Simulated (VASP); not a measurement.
A run of VASP 6.6.1:

File POSCAR:

```
BiB
1.0
    0.0000000000      5.2536658547      5.2536658547
    5.2536658547      0.0000000000      5.2536658547
    5.2536658547      5.2536658547      0.0000000000
B Bi
8 8
Direct
    0.0312742577     -0.0006200432      0.0034129502
   -0.0193913170      0.0428604533      0.4651840386
   -0.0198766924      0.5451952178      0.0041311154
   -0.0382005642      0.5071354124      0.5461675865
    0.4842984062      0.0048375745     -0.0009501937
    0.5316546726     -0.0632038674      0.4943744181
    0.4557203610      0.4897240462      0.0232461491
    0.4858389495      0.4397391391      0.5455365033
    0.2396711239      0.2491308043      0.2584315481
    0.2535157425      0.2448284751      0.7482162187
    0.2576131672      0.7440350430      0.2479452512
    0.2414308475      0.7511958524      0.7434228038
    0.7521469978      0.2579855738      0.2463139141
    0.7491939169      0.2518326320      0.7515488440
    0.7627526399      0.7412029253      0.2599071844
    0.7482628528      0.7615644220      0.7400188949
```

INCAR.step1

```
PREC = Accurate
ENCUT = 520
ISMEAR = -1
SIGMA = 0.069
LREAL = Auto
LASPH = True
NELM = 80
NBANDS = 86
GGA = PE
ALGO = Normal
EDIFF = 1E-4
LWAVE = True
LCHARG = False
```

File INCAR.step2:

```
PREC = Accurate
ENCUT = 520
EDIFF = 1E-7
ISMEAR = -1
SIGMA = 0.069
LREAL = Auto
LASPH = True
NELM = 80
ALGO = Normal
ISIF = 2
LWAVE = False
LCHARG = False
METAGGA = R2SCAN
LMIXTAU = True
NBANDS = 86
ISTART = 1
```

KPOINTS

```
regular mesh
0
Gamma
  2 2 2
```

Potentials or basis: VASP PAW PBE potentials, release 64 (B, Bi_d).

Run with:

```console
$ cat potpaw_PBE.64/B/POTCAR potpaw_PBE.64/Bi_d/POTCAR > POTCAR
$ cp INCAR.step1 INCAR
$ mpirun -np 1 vasp_std > vasp.out
$ cp INCAR.step2 INCAR
$ mpirun -np 1 vasp_std > vasp.out
```

Hardware: 1 thread of Intel(R) Xeon(R) Platinum 8259CL CPU @ 2.50GHz (Skylake/Cascade Lake), with other jobs on the host.

How long does it take, and how much memory?

Wall time 18 min on 1 thread of Intel(R) Xeon(R) Platinum 8259CL CPU @ 2.50GHz (Skylake/Cascade Lake), with other jobs on the host, peak memory 0.52 GiB. Counts: k points 8.
